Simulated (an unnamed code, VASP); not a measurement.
LiCl: VASP beside the unnamed code

File POSCAR:

```
LiCl
1.0
    4.1618736597      0.0000000000      0.0000000000
   -2.0809368298      3.6042883166      0.0000000000
    0.0000000000      0.0000000000      5.2325457839
Li Cl
2 2
Direct
    0.3333333333      0.6666666667      0.2500000000
    0.6666666667      0.3333333333      0.7500000000
    0.6666666667      0.3333333333      0.2500000000
    0.3333333333      0.6666666667      0.7500000000
```

INCAR.step1

```
  ALGO = Normal
  EDIFF = 1E-5
  ENCUT = 520
  GGA = PE
  ISIF = 2
  ISMEAR = 0
  KPAR = 4
  LASPH = True
  LCHARG = False
  LREAL = False
  LWAVE = True
  NBANDS = 18
  NELM = 100
  PREC = Accurate
  SIGMA = 0.01
```

Contents of INCAR.step2:

```
  AEXX = 0.25
  ALGO = Normal
  EDIFF = 1E-6
  ENCUT = 520
  GGA = PE
  ISIF = 2
  ISMEAR = 0
  ISTART = 1
  KPAR = 4
  LASPH = True
  LCHARG = False
  LHFCALC = True
  LREAL = False
  LWAVE = False
  NBANDS = 18
  NELM = 100
  PREC = Accurate
  PRECFOCK = Normal
  SIGMA = 0.01
```

File KPOINTS:

```
k-points
0
Gamma
  6 6 4
```

Input for the unnamed code:

```yaml
crystal:
  lattice:
    - [4.1618736597, 0.0, 0.0]
    - [-2.0809368298, 3.6042883166, 0.0]
    - [0.0, 0.0, 5.2325457839]
  atoms:
    - { symbol: Li, position: [0.3333333333, 0.6666666667, 0.25] }
    - { symbol: Li, position: [0.6666666667, 0.3333333333, 0.75] }
    - { symbol: Cl, position: [0.6666666667, 0.3333333333, 0.25] }
    - { symbol: Cl, position: [0.3333333333, 0.6666666667, 0.75] }
kpoints:
  mp_grid: { grid: [6, 6, 4] }
  band_path:
    path:
      - [0.0, 0.0, 0.0]
      - [0.5, 0.0, 0.0]
      - [0.3333333333, 0.3333333333, 0.0]
      - [0.0, 0.0, 0.5]
      - [0.5, 0.0, 0.5]
      - [0.3333333333, 0.3333333333, 0.5]
    npoints: 1
hamiltonian:
  xc: pbe0
scf:
  occupations: { method: fixed }
  n_extra_bands: 5
output:
  forces: true
  stress: true
  eigenvalues: true
```

Alike in both runs: task single point; functional PBE0; k mesh 6 × 6 × 4; no spin polarisation.

|  | VASP | unnamed code |
| --- | --- | --- |
| version | VASP 6.6.1 | unnamed code |
| potentials or method | VASP PAW PBE potentials, release 64 (Li_sv, Cl) | plane waves, PAW |
| plane-wave cutoff (eV) | 520 | 420 |
| occupations | gaussian, width 0.01 eV | fixed |
| valence electrons in the cell | 20 | 20 |

```tsv
	VASP	unnamed code	unnamed code less VASP
gap on the k mesh at the Fermi level (eV)	7.68	7.67	-0.006
```

The unnamed code's warnings: stress exchange threshold loose, stress scf threshold loose.

Noted on VASP's run: the cutoff is under 1.25 times that of the potentials, so the pressure is a little rough.
